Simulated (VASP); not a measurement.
# SnO (P4/nmm) in VASP: relaxation of shape and atoms at fixed volume with PBE

Aim: the relaxation of shape and atoms at fixed volume of SnO with PBE.

All numbers are computed with VASP 6.6.1; they aren't measurements. Logs are shortened: lines on timing, memory, paths and dates and some standing lists are left out, and cuts for length are marked.

**1. The cell of the first run**

It takes space group P4/nmm (No. 129, tetragonal). The conventional cell has a = 3.834 Å, b = 3.834 Å, c = 4.952 Å, α = 90.00°, β = 90.00°, γ = 90.00°. Sn (site symmetry 4mm) has 4 O at 2.24 Å within 3.0 Å. Within 3.0 Å of O (site symmetry -4m2) lie 4 Sn at 2.24 Å and 4 O at 2.71 Å.

**2. Relaxation of shape and atoms at fixed volume, PBE (18.20 Å³/atom)**

The input, INCAR:

```
PREC     = Accurate       # precision mode
ENCUT    = 600            # plane-wave cutoff, eV
EDIFF    = 1E-7           # SCF threshold, eV
ISMEAR   = 0              # smearing method
SIGMA    = 0.05           # smearing width, eV
LREAL    = F              # projectors in reciprocal space
LASPH    = T              # aspherical terms in the spheres
NELM     = 60             # most SCF steps
ALGO     = Normal         # electronic algorithm
ISIF     = 4              # what is computed and relaxed
LWAVE    = F              # write WAVECAR
LCHARG   = F              # write CHGCAR
GGA      = PE             # functional
IBRION   = 2              # ionic algorithm
NSW      = 60             # ionic steps
EDIFFG   = -0.01          # ionic threshold
```

The input, KPOINTS:

```
Automatic mesh
0
Gamma
  10 10 8
```

The input, POSCAR:

```
SnO
1.0
    3.8340010183      0.0000000000      0.0000000000
    0.0000000000      3.8340010183      0.0000000000
    0.0000000000      0.0000000000      4.9522364937
Sn O
2 2
Direct
    0.0000000000      0.5000000000      0.2324274753
    0.5000000000      0.0000000000      0.7675725247
    0.0000000000      0.0000000000      0.0000000000
    0.5000000000      0.5000000000      0.0000000000
```

Potentials or basis: VASP PAW PBE potentials, release 64 (Sn_d, O).

The run is started by

```
cat potpaw_PBE.64/Sn_d/POTCAR potpaw_PBE.64/O/POTCAR > POTCAR
mpirun -np 1 vasp_std > vasp.out
```

OUTCAR:

```text
PREC = Accurate
   ENCUT = 600
   EDIFF = 1E-7
   ISMEAR = 0
   LREAL = F
   LASPH = T
   NELM = 60
   ISIF = 4
   GGA = PE
   IBRION = 2
   NSW = 60
   EDIFFG = -0.01

 ion  position               nearest neighbor table
   1  0.000  0.500  0.232-   3 2.24   4 2.24   3 2.24   4 2.24   2 3.56   2 3.56   2 3.56   2 3.56

   2  0.500  0.000  0.768-   3 2.24   4 2.24   4 2.24   3 2.24   1 3.56   1 3.56   1 3.56   1 3.56

   3  0.000  0.000  0.000-   1 2.24   2 2.24   1 2.24   2 2.24
   4  0.500  0.500  0.000-   1 2.24   2 2.24   2 2.24   1 2.24

  LATTYP: Found a simple tetragonal cell.
 ALAT       =     3.8340010183
 C/A-ratio  =     1.2916628008

  Lattice vectors:

 A1 = (   3.8340010183,   0.0000000000,   0.0000000000)
 A2 = (   0.0000000000,   3.8340010183,   0.0000000000)
 A3 = (   0.0000000000,   0.0000000000,   4.9522364937)

Analysis of symmetry for initial positions (statically):
=====================================================================
 Subroutine PRICEL returns:
 Original cell was already a primitive cell.

 Routine SETGRP: Setting up the symmetry group for a
 simple tetragonal supercell.

 Subroutine GETGRP returns: Found 16 space group operations
 (whereof  8 operations were pure point group operations)
 out of a pool of 16 trial point group operations.

The static configuration has the point symmetry D_2d.
 The point group associated with its full space group is D_4h.

Analysis of symmetry for dynamics (positions and initial velocities):
=====================================================================
 Subroutine PRICEL returns:
 Original cell was already a primitive cell.

 Routine SETGRP: Setting up the symmetry group for a
 simple tetragonal supercell.

 Subroutine GETGRP returns: Found 16 space group operations
 (whereof  8 operations were pure point group operations)
 out of a pool of 16 trial point group operations.

The dynamic configuration has the point symmetry D_2d.
 The point group associated with its full space group is D_4h.

 Subroutine INISYM returns: Found 16 space group operations
 (whereof  8 operations are pure point group operations),
 and found     1 'primitive' translations

----------------------------------------------------------------------------------------

                                     Primitive cell

  volume of cell :      72.7957

  direct lattice vectors                    reciprocal lattice vectors
     3.834001018  0.000000000  0.000000000     0.260824135  0.000000000  0.000000000
     0.000000000  3.834001018  0.000000000     0.000000000  0.260824135  0.000000000
     0.000000000  0.000000000  4.952236494     0.000000000  0.000000000  0.201928967

  length of vectors
     3.834001018  3.834001018  4.952236494     0.260824135  0.260824135  0.201928967

  position of ions in fractional coordinates (direct lattice)
     0.000000000  0.500000000  0.232427475
     0.500000000  0.000000000  0.767572525
     0.000000000  0.000000000  0.000000000
     0.500000000  0.500000000  0.000000000

  ion indices of the primitive-cell ions
   primitive index   ion index
                 1           1
                 2           2
                 3           3
                 4           4

----------------------------------------------------------------------------------------

 KPOINTS: Automatic mesh

Automatic generation of k-mesh.
 Grid dimensions read from file:
 generate k-points for:   10   10    8

 Generating k-lattice:

  Cartesian coordinates                     Fractional coordinates (reciprocal lattice)
     0.026082414  0.000000000  0.000000000     0.100000000  0.000000000  0.000000000
     0.000000000  0.026082414  0.000000000     0.000000000  0.100000000  0.000000000
     0.000000000  0.000000000  0.025241121     0.000000000  0.000000000  0.125000000

  Length of vectors
     0.026082414  0.026082414  0.025241121

  Shift w.r.t. Gamma in fractional coordinates (k-lattice)
     0.000000000  0.000000000  0.000000000

 Subroutine IBZKPT returns following result:
 ===========================================

 Found    105 irreducible k-points:

 Following reciprocal coordinates:
            Coordinates               Weight
  0.000000  0.000000  0.000000      1.000000
  0.100000  0.000000  0.000000      4.000000
  0.200000  0.000000  0.000000      4.000000
  0.300000  0.000000  0.000000      4.000000
  0.400000  0.000000  0.000000      4.000000
  0.500000  0.000000  0.000000      2.000000
[... 16 lines left out ...]
  0.100000  0.000000  0.125000      8.000000
  0.200000  0.000000  0.125000      8.000000
 [... further k-points ...]
   k-points           NKPTS =    105   k-points in BZ     NKDIM =    105   number of bands    NBANDS=     24
   number of dos      NEDOS =    301   number of ions     NIONS =      4
   total plane-waves  NPLWV =  40960
   dimension x,y,z NGX =    32 NGY =   32 NGZ =   40
   dimension x,y,z NGXF=    64 NGYF=   64 NGZF=   80
   ions per type =               2   2
   NGX,Y,Z   is equivalent  to a cutoff of  13.88, 13.88, 13.43 a.u.
   NGXF,Y,Z  is equivalent  to a cutoff of  27.75, 27.75, 26.86 a.u.
 SYSTEM =  unknown system
   PREC   = accura    normal or accurate (medium, high low for compatibility)
   ISTART =      0    job   : 0-new  1-cont  2-samecut
   ICHARG =      2    charge: 1-file 2-atom 10-const
   ISPIN  =      1    spin polarized calculation?
   LNONCOLLINEAR =      F non collinear calculations
   LSORBIT =      F    spin-orbit coupling
   LASPH  =      T    aspherical Exc in radial PAW
   ENCUT  =  600.0 eV  44.10 Ry    6.64 a.u.   7.66  7.66  9.89*2*pi/ulx,y,z
   NELM   =     60;   NELMIN=  2; NELMDL= -5     # of ELM steps
   EDIFF  = 0.1E-06   stopping-criterion for ELM
   LREAL  =      F    real-space projection
   EDIFFG = -.1E-01   stopping-criterion for IOM
   NSW    =     60    number of steps for IOM
   IBRION =      2    ionic relax: 0-MD 1-quasi-New 2-CG
   NFREE  =      1    steps in history (QN), initial steepest desc. (CG)
   ISIF   =      4    stress and relaxation
   ISYM   =      2    0-nonsym 1-usesym 2-fastsym
   POTIM  = 0.5000    time-step for ionic-motion
   TEBEG  =    0.0;   TEEND  =   0.0 temperature during run
   PSTRESS=    0.0 pullay stress
   NELECT =      40.0000    total number of electrons
   NUPDOWN=      -1.0000    fix difference up-down
   EMIN   =  10.00;   EMAX   =-10.00  energy-range for DOS
   EFERMI =   0.00;   METHOD = LEGACY
   ISMEAR =     0;   SIGMA  =   0.05  broadening in eV -4-tet -1-fermi 0-gaus
   EFERMI_NEDOS =   21; number of points for ismear=-14 and -15
   IALGO  =     38    algorithm
   IMIX   =      4    mixing-type and parameters
     AMIX     =   0.40;   BMIX     =  1.00
     AMIX_MAG =   1.60;   BMIX_MAG =  1.00
  volume/ion in A,a.u.               =      18.20       122.81
  Fermi-wavevector in a.u.,A,eV,Ry     =   1.340889  2.533913 24.463055  1.797984
  Thomas-Fermi vector in A             =   2.469166
   LORBIT       =      0    0 simple, 1 ext, 2 COOP (PROOUT), +10 PAW based schemes
   GGA     = PE    functional components
   LHFCALC =     F    Hartree Fock is set to
   AEXX    =    0.0000 exact exchange contribution
   IVDW    =     0    specifies the selected vdW correction
   LEPSILON=     F    determine dielectric tensor
   LRPA    =     F    only Hartree local field effects (RPA)
 conjugate gradient relaxation of ions
 non-spin polarized calculation
 Gauss-broadening in eV      SIGMA  =   0.05
  energy-cutoff  :      600.00
  volume of cell :       72.80
 maximum number of plane-waves:      2483
 NGX is ok and might be reduce to    32

--------------------------------------- Ionic step        1  -------------------------------------------

 number of electron      40.0000002 magnetization

 Free energy of the ion-electron system (eV)
  ---------------------------------------------------
  ext. energy  EPLUGINS =         0.00000000
  ---------------------------------------------------
  free energy    TOTEN  =       -22.71193026 eV

  energy without entropy =      -22.71193024  energy(sigma->0) =      -22.71193025

------------------------ aborting loop because EDIFF is reached ----------------------------------------

  FORCE on cell =-STRESS in cart. coord.  units (eV):
  Direction    XX          YY          ZZ          XY          YZ          ZX
  --------------------------------------------------------------------------------------
  -------------------------------------------------------------------------------------
  Total        1.1857032      1.1857032      0.9771564      0.0000000      0.0000000      0.0000000
  in kB       26.0964092     26.0964092     21.5064561      0.0000000      0.0000000      0.0000000
  external PRESSURE =      24.5664249 kB  Pullay stress =       0.0000000 kB

 VOLUME and BASIS-vectors are now :
 -----------------------------------------------------------------------------
  energy-cutoff  :      600.00
  volume of cell :       72.80
      direct lattice vectors                 reciprocal lattice vectors
     3.834001018  0.000000000  0.000000000     0.260824135  0.000000000  0.000000000
     0.000000000  3.834001018  0.000000000     0.000000000  0.260824135  0.000000000
     0.000000000  0.000000000  4.952236494     0.000000000  0.000000000  0.201928967
[... 115 lines left out ...]
 POSITION                                       TOTAL-FORCE (eV/Angst)
 -----------------------------------------------------------------------------------
      3.84489      1.92245      1.16650         0.000000      0.000000     -0.010843
      1.92245     -0.00000      3.75773        -0.000000     -0.000000      0.010843
      0.00000      3.84489      0.00000         0.000000      0.000000      0.000000
      1.92245      1.92245      0.00000         0.000000      0.000000      0.000000
 -----------------------------------------------------------------------------------
    total drift:                                0.000000     -0.000000      0.000000

  FREE ENERGIE OF THE ION-ELECTRON SYSTEM (eV)
  ---------------------------------------------------
  free  energy   TOTEN  =       -22.7207815441 eV

  energy  without entropy=      -22.7207773765  energy(sigma->0) =      -22.72077946

--------------------------------------- Ionic step        5  -------------------------------------------

 number of electron      39.9999995 magnetization

 Free energy of the ion-electron system (eV)
  ---------------------------------------------------
  ext. energy  EPLUGINS =         0.00000000
  ---------------------------------------------------
  free energy    TOTEN  =       -22.72145600 eV

  energy without entropy =      -22.72145441  energy(sigma->0) =      -22.72145521

 E-fermi :   6.7336     XC(G=0): -10.0596

 val. band max:        6.6158041673   @ k =   0.1000   0.0000   0.0000
 cond. band min:       6.8401050934   @ k =   0.5000   0.5000   0.0000
 fundamental gap:      0.2243009261
 Fermi energy:         6.7336083952

 k-point     1 :       0.0000    0.0000    0.0000
  band No.  band energies     occupation
      1     -15.2115      2.00000
      2     -14.8381      2.00000
      3     -14.8381      2.00000
      4     -14.8368      2.00000
      5     -14.8048      2.00000
      6     -14.7926      2.00000
[... 16 lines left out ...]
     23      11.3034      0.00000
     24      11.3034      0.00000
[... 598 lines left out ...]
      2     -14.8688      2.00000
      3     -14.8311      2.00000
      4     -14.8266      2.00000
      5     -14.8076      2.00000
      6     -14.8041      2.00000
[... 16 lines left out ...]
     23      11.1286      0.00000
     24      11.8045      0.00000

 [... further k-points ...]

------------------------ aborting loop because EDIFF is reached ----------------------------------------

  FORCE on cell =-STRESS in cart. coord.  units (eV):
  Direction    XX          YY          ZZ          XY          YZ          ZX
  --------------------------------------------------------------------------------------
  -------------------------------------------------------------------------------------
  Total        0.3798026      0.3798026      0.3775684      0.0000000      0.0000000      0.0000000
  in kB        8.3591605      8.3591605      8.3099876      0.0000000      0.0000000      0.0000000
  external PRESSURE =       8.3427695 kB  Pullay stress =       0.0000000 kB

 VOLUME and BASIS-vectors are now :
 -----------------------------------------------------------------------------
  energy-cutoff  :      600.00
  volume of cell :       72.80
      direct lattice vectors                 reciprocal lattice vectors
     3.855604172  0.000000000  0.000000000     0.259362724  0.000000000  0.000000000
     0.000000000  3.855604172  0.000000000     0.000000000  0.259362724  0.000000000
     0.000000000 -0.000000000  4.896896681     0.000000000 -0.000000000  0.204210966

 POSITION                                       TOTAL-FORCE (eV/Angst)
 -----------------------------------------------------------------------------------
      0.00000      1.92780      1.16148         0.000000     -0.000000      0.002691
      1.92780      3.85560      3.73542         0.000000      0.000000     -0.002691
      3.85560     -0.00000      0.00000         0.000000      0.000000      0.000000
      1.92780      1.92780      0.00000        -0.000000     -0.000000      0.000000
 -----------------------------------------------------------------------------------
    total drift:                                0.000000     -0.000000     -0.000000

  FREE ENERGIE OF THE ION-ELECTRON SYSTEM (eV)
  ---------------------------------------------------
  free  energy   TOTEN  =       -22.7214560026 eV

  energy  without entropy=      -22.7214544092  energy(sigma->0) =      -22.72145521

 reached required accuracy - stopping structural energy minimisation
```

It took 22 min on 1 thread of Intel Xeon 8259CL, shared host; peak memory 0.31 GiB.

What came out:

```
Free energy               : -22.7215 eV
Energy gained by relaxing : 2.4 meV/atom
Ionic steps               : 5
Pressure after relaxing   : 0.8 GPa
Band gap on the k mesh    : 0.22 eV (least direct gap 2.01 eV)
```

Forces on the atoms (eV/Å):
```
Sn   0.000  0.000  0.003
Sn   0.000  0.000 -0.003
O    0.000  0.000  0.000
O    0.000  0.000  0.000
```

Step by step:
```tsv
step	energy change (eV)	largest force (eV/Å)	pressure (GPa)	volume (Å³)
1	0.0000	0.3577	2.46	72.80
2	-0.0075	0.0482	1.39	72.80
3	-0.0077	0.0207	1.16	72.80
4	-0.0089	0.0108	1.04	72.80
5	-0.0095	0.0027	0.83	72.80
```

Final structure:
```cif
data_structure
_symmetry_space_group_name_H-M 'P 1'
_symmetry_Int_Tables_number 1
_cell_length_a 3.8556
_cell_length_b 3.8556
_cell_length_c 4.8969
_cell_angle_alpha 90.000
_cell_angle_beta 90.000
_cell_angle_gamma 90.000
_cell_volume 72.80
loop_
_atom_site_label
_atom_site_type_symbol
_atom_site_fract_x
_atom_site_fract_y
_atom_site_fract_z
_atom_site_occupancy
Sn1 Sn 0.00000 0.50000 0.23719 1
Sn2 Sn 0.50000 0.00000 0.76281 1
O1 O 0.00000 0.00000 0.00000 1
O2 O 0.50000 0.50000 0.00000 1
```

Caveat: semilocal functionals underestimate gaps, and a narrow one can read as zero; spin-orbit coupling is left out, which moves the levels of the heavy elements.
